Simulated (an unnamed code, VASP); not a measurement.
## One calculation of TiSi16, two programs

```
Si Ti
1.0
     0.00000    5.43000    5.43000
     5.43000    0.00000    5.43000
     5.43000    5.43000    0.00000
Si Ti
16 1
Direct
  0.00321 0.99715 0.99647
  0.13728 0.12129 0.12072
  0.00321 0.99715 0.50317
  0.12334 0.13004 0.62331
  0.00336 0.50356 0.99654
  0.12346 0.62396 0.12916
  0.99981 0.50068 0.49976
  0.12346 0.62396 0.62342
  0.50004 0.99995 0.00001
  0.62075 0.12129 0.12071
  0.49650 0.99714 0.50318
  0.62075 0.12129 0.63725
  0.49658 0.50356 0.99654
  0.62091 0.63733 0.12088
  0.49658 0.50356 0.50332
  0.62921 0.62395 0.62342
  0.74996 0.25017 0.24993
```

Alike in both runs: functional PBE; k mesh 2 × 2 × 2; occupations gaussian, width 0.05 eV; no spin polarisation.

The unnamed code relaxed the structure, and its values are those at the end. VASP's run is a single point on that final structure, the one shown.

|  | VASP | unnamed code |
| --- | --- | --- |
| version | VASP 6.6.1 | unnamed code |
| potentials or method | VASP PAW PBE potentials, release 64 (Si, Ti_sv) | scalar-relativistic, plane waves, PAW |
| plane-wave cutoff (eV) | 520 | 420 |
| valence electrons in the cell | 76 | 76 |

|  | VASP | unnamed code | unnamed code less VASP |
| --- | --- | --- | --- |
| rms of the force components (eV/Å) | 0.004 | 0.002 | -0.0013 |

The functional is the same, so the differences come from potentials, cutoffs and numerics. The unnamed code's warnings: structure snapped to symmetry.

The k mesh is coarse, so the values compare programs but aren't converged.

Time and hardware:

|  | unnamed code | VASP |
| --- | --- | --- |
| wall time | 6.4 s | not given |
| run on | 1 thread | 1 core |
| processor | AMD EPYC 9R45 (Zen 5) | Intel Xeon Platinum 8259CL (Skylake/Cascade Lake) |
| launch command | `dft run input.yaml --threads 1 --pin off --max-ram 3072MiB --backend cpu --events-out ev --progress --plain --runs-dir out` | `mpirun -np 1 vasp_std > vasp.out` |

Each time is that of a single run on a shared host, so it is rough. The unnamed code's time covers its whole relaxation, of 4 steps. The unnamed code was a development build.
